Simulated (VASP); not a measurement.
Mo, 1 atom in the cell. Symmetry: Im-3m, No. 229, cubic system. Conventional cell: a = 3.130 Å, b = 3.130 Å, c = 3.130 Å, α = 90.00°, β = 90.00°, γ = 90.00°. Within 3.6 Å of Mo (site symmetry m-3m) lie 14 Mo at 2.71 to 3.13 Å. 

| Property | Result |
| --- | --- |
| Program | VASP 6.6.1 |
| Task | single point |
| Functional | PBE |
| Dispersion | D3(BJ) |
| Potentials or basis | VASP PAW PBE potentials, release 64 (Mo_sv) |
| Cutoff | 500 eV |
| k mesh | 18 × 18 × 18 |
| Occupations | gaussian, width 0.1 eV |
| Spin | no spin polarisation |
| Dipole correction | no |
| Further INCAR settings | ALGO = Normal; EDIFF = 1e-06; NBANDS = 13 |

Potentials or basis: VASP PAW PBE potentials, release 64 (Mo_sv).

Launch:

```sh
$ cat potpaw_PBE.64/Mo_sv/POTCAR > POTCAR
$ mpirun -np 1 vasp_std > vasp.out
```

Hardware: 1 thread of Intel Xeon 8481C (shared host).

Q: Estimate the wall time of this run.

A: It took 25 s on 1 thread of Intel Xeon 8481C, on a shared host, peak memory 0.16 GiB. Counts: scf iterations 11, k points 195.
